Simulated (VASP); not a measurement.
Here is a VASP 6.6.1 calculation.

File INCAR:

```
SYSTEM = Pb
ALGO = Normal ; EDIFF = 1E-7
EDIFFG = -0.002 ; ENCUT = 500
GGA = PE ; GGA_COMPAT = .False.
IBRION = 2 ; ISIF = 3
ISMEAR = 0 ; LASPH = .True.
LCHARG = .False. ; LREAL = .False.
LWAVE = .False. ; NELM = 120
NELMIN = 4 ; NSW = 100
PREC = Accurate ; SIGMA = 0.1
```

KPOINTS

```
k-points
0
Gamma
  14 14 14
  0 0 0
```

POSCAR

```
Pb
1.0
    0.0000000000      2.4650000000      2.4650000000
    2.4650000000      0.0000000000      2.4650000000
    2.4650000000      2.4650000000      0.0000000000
Pb
1
Direct
    0.0000000000      0.0000000000      0.0000000000
```

Potentials or basis: VASP PAW PBE potentials, release 64 (Pb_d).

Run with:

```console
$ cat potpaw_PBE.64/Pb_d/POTCAR > POTCAR
$ mpirun -np 1 vasp_std > vasp.out
```

Q: What does it give for the space group after relaxing (to 0.1 Å)?

A: Fm-3m (No. 225).

Q: Estimate the relaxed cell.

A: a = 3.564 Å, b = 3.564 Å, c = 3.564 Å, α = 60.00°, β = 60.00°, γ = 60.00°.

Step by step:
| step | energy change (eV) | largest force (eV/Å) | pressure (GPa) | volume (Å³) |
| --- | --- | --- | --- | --- |
| 1 | 0.0000 | 0.0000 | 3.03 | 29.96 |
| 2 | -0.0172 | 0.0000 | -0.56 | 32.48 |
| 3 | -0.0181 | 0.0000 | 0.01 | 31.99 |
| 4 | -0.0181 | 0.0000 | -0.04 | 32.03 |
| 5 | -0.0181 | 0.0000 | 0.00 | 32.00 |

The PBE cell relaxation behind this took 2 min on one MPI rank of Intel Xeon 8481C. The host was shared with other jobs.
